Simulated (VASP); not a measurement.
# AcC in VASP: single point with PBE

Aim: the single point of AcC with PBE.

Program: VASP 6.6.1. These are calculated values, not measurements. Logs are shortened: lines on timing, memory, paths and dates and some standing lists are left out, and cuts for length are marked.

## 1. The cell of the first run

The typed cell holds 4 atoms: a = 4.434 Å, b = 4.434 Å, c = 6.059 Å, α = 90.00°, β = 90.00°, γ = 120.00°.

## 2. Single point, PBE

The input, POSCAR:

```
AcC
1.0
    4.4338539311      0.0000000000      0.0000000000
   -2.2169269656      3.8398301410      0.0000000000
    0.0000000000      0.0000000000      6.0594852422
Ac C
2 2
Direct
    0.6666666667      0.3333333333      0.0625680414
    0.3333333333      0.6666666667      0.5625680414
    0.6666666667      0.3333333333      0.5626319586
    0.3333333333      0.6666666667      0.0626319586
```

The input, INCAR.step1:

```
SYSTEM = AcC
  PREC = Accurate
  ENCUT = 520
  EDIFF = 1E-7
  ISMEAR = 0
  SIGMA = 0.05
  LREAL = .False.
  LASPH = .True.
  NELM = 100
  ALGO = Fast
  ISIF = 2
  LWAVE = .False.
  LCHARG = .True.
  LMAXMIX = 6
  GGA = PE
  NBANDS = 23
```

The input, KPOINTS.step1:

```
regular mesh
0
Gamma
  10 10 6
  0 0 0
```

The input, INCAR.step2:

```
SYSTEM = AcC
  PREC = Accurate
  ENCUT = 520
  EDIFF = 1E-7
  ISMEAR = -5
  SIGMA = 0.05
  LREAL = .False.
  LASPH = .True.
  NELM = 100
  ALGO = Fast
  ISIF = 2
  LWAVE = .False.
  LCHARG = .False.
  LMAXMIX = 6
  GGA = PE
  LORBIT = 10
  NEDOS = 1001
  ICHARG = 11
```

The input, KPOINTS.step2:

```
regular mesh
0
Gamma
  15 15 9
  0 0 0
```

Potentials or basis: VASP PAW PBE potentials, release 64 (Ac, C).

Launch:

```bash
$ cat potpaw_PBE.64/Ac/POTCAR potpaw_PBE.64/C/POTCAR > POTCAR
$ cp INCAR.step1 INCAR
$ cp KPOINTS.step1 KPOINTS
$ mpirun -np 1 vasp_std > vasp.out
$ cp INCAR.step2 INCAR
$ cp KPOINTS.step2 KPOINTS
$ mpirun -np 1 vasp_std > vasp.out
```

OUTCAR:

```text
SYSTEM = AcC
   PREC = Accurate
   ENCUT = 520
   EDIFF = 1E-7
   ISMEAR = -5
   LREAL = .False.
   LASPH = .True.
   NELM = 100
   ISIF = 2
   GGA = PE
   LORBIT = 10
   ICHARG = 11

 ion  position               nearest neighbor table
   1  0.667  0.333  0.063-   4 2.56   4 2.56   4 2.56
   2  0.333  0.667  0.563-   3 2.56   3 2.56   3 2.56
   3  0.667  0.333  0.563-   2 2.56   2 2.56   2 2.56
   4  0.333  0.667  0.063-   1 2.56   1 2.56   1 2.56

  LATTYP: Found a hexagonal cell.
 ALAT       =     4.4338539311
 C/A-ratio  =     1.3666407005

  Lattice vectors:

 A1 = (   4.4338539311,   0.0000000000,   0.0000000000)
 A2 = (  -2.2169269656,   3.8398301410,   0.0000000000)
 A3 = (   0.0000000000,   0.0000000000,   6.0594852422)

Analysis of symmetry for initial positions (statically):
=====================================================================
 Subroutine PRICEL returns:
 Original cell was already a primitive cell.

 Routine SETGRP: Setting up the symmetry group for a
 hexagonal supercell.

 Subroutine GETGRP returns: Found 12 space group operations
 (whereof  6 operations were pure point group operations)
 out of a pool of 24 trial point group operations.

The static configuration has the point symmetry C_3v.
 The point group associated with its full space group is C_6v.

Analysis of symmetry for dynamics (positions and initial velocities):
=====================================================================
 Subroutine PRICEL returns:
 Original cell was already a primitive cell.

 Routine SETGRP: Setting up the symmetry group for a
 hexagonal supercell.

 Subroutine GETGRP returns: Found 12 space group operations
 (whereof  6 operations were pure point group operations)
 out of a pool of 24 trial point group operations.

The dynamic configuration has the point symmetry C_3v.
 The point group associated with its full space group is C_6v.

 Subroutine INISYM returns: Found 12 space group operations
 (whereof  6 operations are pure point group operations),
 and found     1 'primitive' translations

----------------------------------------------------------------------------------------

                                     Primitive cell

  volume of cell :     103.1642

  direct lattice vectors                    reciprocal lattice vectors
     4.433853931  0.000000000  0.000000000     0.225537425  0.130214093  0.000000000
    -2.216926966  3.839830141  0.000000000     0.000000000  0.260428186  0.000000000
     0.000000000  0.000000000  6.059485242     0.000000000  0.000000000  0.165030520

  length of vectors
     4.433853931  4.433853931  6.059485242     0.260428186  0.260428186  0.165030520

  position of ions in fractional coordinates (direct lattice)
     0.666666667  0.333333333  0.062568041
     0.333333333  0.666666667  0.562568041
     0.666666667  0.333333333  0.562631959
     0.333333333  0.666666667  0.062631959

  ion indices of the primitive-cell ions
   primitive index   ion index
                 1           1
                 2           2
                 3           3
                 4           4

----------------------------------------------------------------------------------------

 KPOINTS: regular mesh

Automatic generation of k-mesh.
 Grid dimensions read from file:
 generate k-points for:   15   15    9

 Generating k-lattice:

  Cartesian coordinates                     Fractional coordinates (reciprocal lattice)
     0.015035828  0.008680940  0.000000000     0.066666667  0.000000000  0.000000000
     0.000000000  0.017361879  0.000000000     0.000000000  0.066666667  0.000000000
     0.000000000  0.000000000  0.018336724     0.000000000  0.000000000  0.111111111

  Length of vectors
     0.017361879  0.017361879  0.018336724

  Shift w.r.t. Gamma in fractional coordinates (k-lattice)
     0.000000000  0.000000000  0.000000000

 TETIRR: Found   1950 inequivalent tetrahedra from    12150

 Subroutine IBZKPT returns following result:
 ===========================================

 Found    135 irreducible k-points:

 Following reciprocal coordinates:
            Coordinates               Weight
  0.000000  0.000000  0.000000      1.000000
  0.066667 -0.000000  0.000000      6.000000
  0.133333  0.000000  0.000000      6.000000
  0.200000 -0.000000  0.000000      6.000000
  0.266667  0.000000  0.000000      6.000000
  0.333333 -0.000000  0.000000      6.000000
[... 16 lines left out ...]
  0.333333  0.200000  0.000000     12.000000
  0.400000  0.200000  0.000000      6.000000
 [... further k-points ...]
   k-points           NKPTS =    135   k-points in BZ     NKDIM =    135   number of bands    NBANDS=     19
   number of dos      NEDOS =   1001   number of ions     NIONS =      4
   total plane-waves  NPLWV =  62208
   dimension x,y,z NGX =    36 NGY =   36 NGZ =   48
   dimension x,y,z NGXF=    72 NGYF=   72 NGZF=   96
   ions per type =               2   2
   NGX,Y,Z   is equivalent  to a cutoff of  13.50, 13.50, 13.17 a.u.
   NGXF,Y,Z  is equivalent  to a cutoff of  27.00, 27.00, 26.34 a.u.
 SYSTEM =  AcC
   PREC   = accura    normal or accurate (medium, high low for compatibility)
   ISTART =      0    job   : 0-new  1-cont  2-samecut
   ICHARG =     11    charge: 1-file 2-atom 10-const
   ISPIN  =      1    spin polarized calculation?
   LNONCOLLINEAR =      F non collinear calculations
   LSORBIT =      F    spin-orbit coupling
   LASPH  =      T    aspherical Exc in radial PAW
   ENCUT  =  520.0 eV  38.22 Ry    6.18 a.u.   8.24  8.24 11.27*2*pi/ulx,y,z
   NELM   =    100;   NELMIN=  2; NELMDL=  0     # of ELM steps
   EDIFF  = 0.1E-06   stopping-criterion for ELM
   LREAL  =      F    real-space projection
   EDIFFG = 0.1E-05   stopping-criterion for IOM
   NSW    =      0    number of steps for IOM
   IBRION =     -1    ionic relax: 0-MD 1-quasi-New 2-CG
   NFREE  =      0    steps in history (QN), initial steepest desc. (CG)
   ISIF   =      2    stress and relaxation
   ISYM   =      2    0-nonsym 1-usesym 2-fastsym
   POTIM  = 0.5000    time-step for ionic-motion
   TEBEG  =    0.0;   TEEND  =   0.0 temperature during run
   PSTRESS=    0.0 pullay stress
   NELECT =      30.0000    total number of electrons
   NUPDOWN=      -1.0000    fix difference up-down
   EMIN   =  10.00;   EMAX   =-10.00  energy-range for DOS
   EFERMI =   0.00;   METHOD = LEGACY
   ISMEAR =    -5;   SIGMA  =   0.05  broadening in eV -4-tet -1-fermi 0-gaus
   EFERMI_NEDOS =   21; number of points for ismear=-14 and -15
   IALGO  =     68    algorithm
   IMIX   =      4    mixing-type and parameters
     AMIX     =   0.40;   BMIX     =  1.00
     AMIX_MAG =   1.60;   BMIX_MAG =  1.00
  volume/ion in A,a.u.               =      25.79       174.05
  Fermi-wavevector in a.u.,A,eV,Ry     =   1.084607  2.049609 16.005503  1.176371
  Thomas-Fermi vector in A             =   2.220701
   LORBIT       =     10    0 simple, 1 ext, 2 COOP (PROOUT), +10 PAW based schemes
   GGA     = PE    functional components
   LHFCALC =     F    Hartree Fock is set to
   AEXX    =    0.0000 exact exchange contribution
   IVDW    =     0    specifies the selected vdW correction
   LEPSILON=     F    determine dielectric tensor
   LRPA    =     F    only Hartree local field effects (RPA)
 non-spin polarized calculation
 RMM-DIIS sequential band-by-band and
 Fermi weights with tetrahedron method with Bloechl corrections
  energy-cutoff  :      520.00
  volume of cell :      103.16
 maximum number of plane-waves:      2814
 NGX is ok and might be reduce to    36

 number of electron      30.0000000 magnetization

 Free energy of the ion-electron system (eV)
  ---------------------------------------------------
  ext. energy  EPLUGINS =         0.00000000
  ---------------------------------------------------
  free energy    TOTEN  =       -24.29559007 eV

  energy without entropy =      -24.29559007  energy(sigma->0) =      -24.29559007

 E-fermi :   5.1049     XC(G=0):  -9.5541

 val. band max:        5.1166142226   @ k =   0.2000  -0.0000   0.0000
 cond. band min:       5.1069740249   @ k =   0.2667   0.1333   0.3333
 fundamental gap:     -0.0096401977
 Fermi energy:         5.1049117425

 k-point     1 :       0.0000    0.0000    0.0000
  band No.  band energies     occupation
      1     -28.8494      2.00000
      2     -28.7390      2.00000
      3      -9.4010      2.00000
      4      -8.7560      2.00000
      5      -8.7560      2.00000
      6      -8.4427      2.00000
[... 11 lines left out ...]
     18       7.8614      0.00000
     19       7.8615      0.00000

 k-point     2 :       0.0667   -0.0000    0.0000
  band No.  band energies     occupation
      1     -28.8474      2.00000
      2     -28.7391      2.00000
      3      -9.3871      2.00000
      4      -8.8007      2.00000
      5      -8.7677      2.00000
      6      -8.4964      2.00000
[... 11 lines left out ...]
     18       7.7869      0.00000
     19       7.8860      0.00000

 k-point     3 :       0.1333    0.0000    0.0000
  band No.  band energies     occupation
      1     -28.8416      2.00000
      2     -28.7396      2.00000
      3      -9.3465      2.00000
      4      -8.9221      2.00000
      5      -8.7999      2.00000
      6      -8.6389      2.00000
[... 11 lines left out ...]
     18       7.6084      0.00000
     19       7.8866      0.00000

 k-point     4 :       0.2000   -0.0000    0.0000
  band No.  band energies     occupation
      1     -28.8328      2.00000
      2     -28.7408      2.00000
      3      -9.2818      2.00000
      4      -9.0894      2.00000
      5      -8.8452      2.00000
      6      -8.8283      2.00000
[... 407 lines left out ...]
     18       7.4043      0.00000
     19       8.8530      0.00000

 k-point    23 :       0.3333    0.2000    0.0000
  band No.  band energies     occupation
      1     -28.7867      2.00000
      2     -28.7568      2.00000
      3      -9.5077      2.00000
      4      -9.3820      2.00000
      5      -9.1282      2.00000
      6      -8.8906      2.00000
[... 11 lines left out ...]
     18       7.0540      0.00000
     19       8.8822      0.00000

 k-point    24 :       0.4000    0.2000    0.0000
  band No.  band energies     occupation
      1     -28.7823      2.00000
      2     -28.7596      2.00000
      3      -9.5308      2.00000
      4      -9.3901      2.00000
      5      -9.1538      2.00000
      6      -8.8459      2.00000
[... 11 lines left out ...]
     18       6.9377      0.00000
     19       8.9667      0.00000

 [... further k-points ...]
[... 5 lines left out ...]
  --------------------------------------------------------------------------------------
  -------------------------------------------------------------------------------------
  Total       -0.0115851     -0.0115851      0.1181360      0.0000000      0.0000000      0.0000000
  in kB       -0.1799206     -0.1799206      1.8346937      0.0000000      0.0000000      0.0000000
  external PRESSURE =       0.4916175 kB  Pullay stress =       0.0000000 kB

 VOLUME and BASIS-vectors are now :
 -----------------------------------------------------------------------------
  energy-cutoff  :      520.00
  volume of cell :      103.16
      direct lattice vectors                 reciprocal lattice vectors
     4.433853931  0.000000000  0.000000000     0.225537425  0.130214093  0.000000000
    -2.216926966  3.839830141  0.000000000     0.000000000  0.260428186  0.000000000
     0.000000000  0.000000000  6.059485242     0.000000000  0.000000000  0.165030520

 POSITION                                       TOTAL-FORCE (eV/Angst)
 -----------------------------------------------------------------------------------
      2.21693      1.27994      0.37913         0.000000      0.000000      0.000793
     -0.00000      2.55989      3.40887        -0.000000     -0.000000      0.000793
      2.21693      1.27994      3.40926        -0.000000      0.000000     -0.000793
     -0.00000      2.55989      0.37952         0.000000     -0.000000     -0.000793
 -----------------------------------------------------------------------------------
    total drift:                                0.000000     -0.000000     -0.000038

  FREE ENERGIE OF THE ION-ELECTRON SYSTEM (eV)
  ---------------------------------------------------
  free  energy   TOTEN  =       -24.2955900689 eV

  energy  without entropy=      -24.2955900689  energy(sigma->0) =      -24.29559007

 total charge

# of ion       s       p       d       f       tot
--------------------------------------------------
    1        2.086   5.510   0.687   0.135   8.418
    2        2.086   5.510   0.687   0.135   8.418
    3        0.925   1.327   0.000   0.000   2.251
    4        0.925   1.327   0.000   0.000   2.251
--------------------------------------------------
tot          6.021  13.673   1.373   0.269  21.338
```

Wall time 9 min (1 thread of Intel Xeon 6975P-C (Granite Rapids), shared host); peak memory 0.45 GiB.

What came out:

```
Valence electrons inside the program's atomic spheres : Ac 8.42; C 2.25
```

Caveat: spin-orbit coupling is left out, which moves the levels of the heavy elements.
